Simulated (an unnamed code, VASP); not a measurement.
**H2Os in VASP and in the unnamed code**

```
H Os
1.0
     2.57889    0.00000    0.00000
     0.00000    2.57889    0.00000
     0.00000    0.00000    3.48761
H Os
2 1
Direct
  0.50000 0.50000 0.50000
  0.00000 0.00000 0.50000
  0.00000 0.00000 0.00000
```

Alike in both runs: functional PBE; k mesh 6 × 6 × 6; occupations gaussian, width 0.1 eV; no spin polarisation.

The unnamed code relaxed the structure, and its values are those at the end. VASP's run is a single point on that final structure, the one shown.

|  | VASP | unnamed code |
| --- | --- | --- |
| version | VASP 6.6.1 | unnamed code |
| potentials or method | VASP PAW PBE potentials, release 64 (H, Os) | scalar-relativistic, plane waves, PAW |
| plane-wave cutoff (eV) | 520 | 420 |
| valence electrons in the cell | 10 | 18 |

The unnamed code gave:

* gap on the k mesh at the Fermi level (eV): none
* pressure (GPa): 0.3

**Question.** Which values does VASP return?

**Answer.** gap on the k mesh at the Fermi level (eV): none; pressure (GPa): 0.6.

A gap of «none» marks a metal or a gap that the smearing closes. VASP's potentials hold 10 valence electrons a cell and the unnamed code's 18, so a difference there can come from the potentials and not from the codes.

The k mesh is coarse, so the values compare programs but aren't converged. Neither program's run includes spin-orbit coupling.

Time and hardware:

|  | VASP | unnamed code |
| --- | --- | --- |
| wall time | not given | 3 s |
| run on | 1 core | 1 thread |
| processor | Intel Xeon 6975P-C (Granite Rapids) | Arm Neoverse V2 |
| launch command | `mpirun -np 1 vasp_std > vasp.out` | `dft run input.yaml --threads 1 --pin off --max-ram 2560MiB --backend cpu --events-out ev --progress --plain --runs-dir out` |

Each run was timed once on a host shared with other jobs, which can slow it. The unnamed code's time covers its whole relaxation, of 4 steps. The unnamed code was a development build.
